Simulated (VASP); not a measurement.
CaPdC6N6, 14 atoms in the cell. The structure is cubic, space group Fm-3m (No. 225). The conventional cell has a = 11.494 Å, b = 11.494 Å, c = 11.494 Å, α = 90.00°, β = 90.00°, γ = 90.00°. Ca (site symmetry m-3m) has 6 C at 2.60 Å within 3.4 Å. Pd (site symmetry m-3m) has 6 N at 1.98 Å within 2.6 Å. Within 1.6 Å of C (site symmetry 4mm) lie 1 N at 1.17 Å. N (site symmetry 4mm) has 1 C at 1.17 Å within 1.6 Å. 

```yaml
Program: VASP 6.6.1
Task: single point
Functional: PBE
Potentials_or_basis: VASP PAW PBE potentials, release 64 (Ca_sv, Pd, C, N)
Cutoff: 520 eV
k_mesh: 4 × 4 × 4
Occupations: gaussian, width 0.1 eV
Spin: no spin polarisation
Dipole_correction: no
Further_INCAR_settings: ALGO = Normal; EDIFF = 1e-06; NBANDS = 50
```

Potentials or basis: VASP PAW PBE potentials, release 64 (Ca_sv, Pd, C, N).

The run is started by

```bash
$ cat potpaw_PBE.64/Ca_sv/POTCAR potpaw_PBE.64/Pd/POTCAR potpaw_PBE.64/C/POTCAR potpaw_PBE.64/N/POTCAR > POTCAR
$ mpirun -np 1 vasp_std > vasp.out
```

Hardware: 1 thread of AMD EPYC 7R43 64-Core Processor (Zen 3), on a shared host.

Task: Estimate the wall time of this run.

Result: It took 5.5 min on 1 thread of AMD EPYC 7R43 64-Core Processor (Zen 3), with other jobs on the host, peak memory 0.54 GiB. Counts: scf iterations 17, k points 8.
